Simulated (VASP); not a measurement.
Input of a VASP 6.6.1 run:

INCAR

```
SYSTEM = Cs
PREC     = Accurate       ! precision mode
ENCUT    = 500            ! plane-wave cutoff, eV
EDIFF    = 1E-6           ! SCF threshold, eV
ISMEAR   = 0              ! smearing method
SIGMA    = 0.05           ! smearing width, eV
LREAL    = .FALSE.        ! projectors in reciprocal space
LASPH    = .TRUE.         ! aspherical terms in the spheres
NELM     = 120            ! most SCF steps
ALGO     = Normal         ! electronic algorithm
ISIF     = 2              ! what is computed and relaxed
LWAVE    = .FALSE.        ! write WAVECAR
LCHARG   = .TRUE.         ! write CHGCAR
GGA      = PE             ! functional
LELF     = .TRUE.         ! ELF
LVHAR    = .TRUE.       
NBANDS   = 10             ! bands
GGA_COMPAT= .FALSE.
```

KPOINTS

```
regular mesh
0
G
  6 6 6
  0 0 0
```

POSCAR

```
Cs
1.0
   -3.0906531618      3.0906531618      3.0906531618
    3.0906531618     -3.0906531618      3.0906531618
    3.0906531618      3.0906531618     -3.0906531618
Cs
1
Direct
    0.0000000000      0.0000000000      0.0000000000
```

Potentials or basis: VASP PAW PBE potentials, release 64 (Cs_sv).

Command:

```console
$ cat potpaw_PBE.64/Cs_sv/POTCAR > POTCAR
$ mpirun -np 1 vasp_std > vasp.out
```

**Question.** Estimate the pressure.

**Answer.** 0.0 GPa.

**Question.** What does it give for the band gap on the k mesh?

**Answer.** Zero (an odd number of electrons rules out a gap without spin polarisation).

Caveat: spin-orbit coupling is left out, which moves the levels of the heavy elements.

Cost: the PBE single point behind this took 24 s of wall time on one MPI rank of Intel Xeon 8481C. The host was shared with other jobs, which can slow a run.
